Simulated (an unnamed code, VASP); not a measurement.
**One calculation of RbBr, two programs**

INCAR

```
PREC = Accurate
ENCUT = 520
EDIFF = 1E-7
ISMEAR = 0
SIGMA = 0.1
LREAL = Auto
LASPH = True
NELM = 60
ALGO = Normal
ISIF = 2
LWAVE = False
LCHARG = False
GGA = PS
ISYM = 0
NBANDS = 78
```

Contents of KPOINTS:

```
regular mesh
0
Gamma
  1 1 1
```

POSCAR

```
RbBr
1.0
    0.0000000000      6.8550000000     -6.8550000000
   -6.8550000000      0.0000000000     -6.8550000000
   -6.8550000000      6.8550000000      0.0000000000
Rb Br
8 8
Direct
    0.5000000000      0.5000000000      0.0000000000
    0.0000000000      0.5000000000      0.0000000000
    0.5000000000      0.0000000000      0.0000000000
    0.0000000000      0.0000000000      0.0000000000
    0.5000000000      0.5000000000      0.5000000000
    0.0000000000      0.5000000000      0.5000000000
    0.5000000000      0.0000000000      0.5000000000
    0.0000000000      0.0000000000      0.5000000000
    0.7500000000      0.7500000000      0.2500000000
    0.2500000000      0.7500000000      0.2500000000
    0.7500000000      0.2500000000      0.2500000000
    0.2500000000      0.2500000000      0.2500000000
    0.7500000000      0.7500000000      0.7500000000
    0.2500000000      0.7500000000      0.7500000000
    0.7500000000      0.2500000000      0.7500000000
    0.2500000000      0.2500000000      0.7500000000
```

Input for the unnamed code:

```yaml
crystal:
  lattice:
    - [0.0, 6.855, -6.855]
    - [-6.855, 0.0, -6.855]
    - [-6.855, 6.855, 0.0]
  atoms:
    - { symbol: Rb, position: [0.5, 0.5, 0.0] }
    - { symbol: Rb, position: [0.0, 0.5, 0.0] }
    - { symbol: Rb, position: [0.5, 0.0, 0.0] }
    - { symbol: Rb, position: [0.0, 0.0, 0.0] }
    - { symbol: Rb, position: [0.5, 0.5, 0.5] }
    - { symbol: Rb, position: [0.0, 0.5, 0.5] }
    - { symbol: Rb, position: [0.5, 0.0, 0.5] }
    - { symbol: Rb, position: [0.0, 0.0, 0.5] }
    - { symbol: Br, position: [0.75, 0.75, 0.25] }
    - { symbol: Br, position: [0.25, 0.75, 0.25] }
    - { symbol: Br, position: [0.75, 0.25, 0.25] }
    - { symbol: Br, position: [0.25, 0.25, 0.25] }
    - { symbol: Br, position: [0.75, 0.75, 0.75] }
    - { symbol: Br, position: [0.25, 0.75, 0.75] }
    - { symbol: Br, position: [0.75, 0.25, 0.75] }
    - { symbol: Br, position: [0.25, 0.25, 0.75] }
  symmetry: { detect: false }
basis:
  ecutwfc: 420
kpoints:
  mp_grid: { grid: [1, 1, 1], shift: [0.0, 0.0, 0.0] }
hamiltonian:
  xc: pbesol
scf:
  occupations: { method: gaussian, width: 0.1 }
output:
  forces: true
  stress: true
  eigenvalues: true
```

Alike in both runs: task single point; functional PBEsol; k mesh 1 × 1 × 1; occupations gaussian, width 0.1 eV; no spin polarisation.

|  | VASP | unnamed code |
| --- | --- | --- |
| version | VASP 6.6.1 | unnamed code |
| potentials or method | VASP PAW PBE potentials, release 64 (Rb_sv, Br) | scalar-relativistic, plane waves, PAW |
| plane-wave cutoff (eV) | 520 | 420 |
| valence electrons in the cell | 128 | 128 |

|  | VASP | unnamed code | unnamed code less VASP |
| --- | --- | --- | --- |
| gap on the k mesh at the Fermi level (eV) | 4.19 | 4.19 | +0.002 |
| least direct gap on the mesh (eV) | 4.19 | 4.19 | +0.002 |
| pressure (GPa) | 0.3 | 0.3 | -0.03 |

VASP's potentials were made for PBE, not for PBEsol. The functional is the same, so the differences come from potentials, cutoffs and numerics.

The k mesh is coarse, so the values compare programs but aren't converged.

Time and hardware:

|  | unnamed code | VASP |
| --- | --- | --- |
| wall time | 1.9 s | not given |
| run on | 4 threads | 1 core |
| processor | not recorded | Intel Xeon Platinum 8259CL (Skylake/Cascade Lake) |
| launch command | `dft run input.yaml --threads 4 --pin off --max-ram 5120MiB --backend cpu --events-out ev --progress --plain --runs-dir out` | `mpirun -np 1 vasp_gam > vasp.out` |

Each run was timed once on a host shared with other jobs, which can slow it. A time includes anything else that the run computed. The unnamed code was a development build. These times show the scale of the cost.
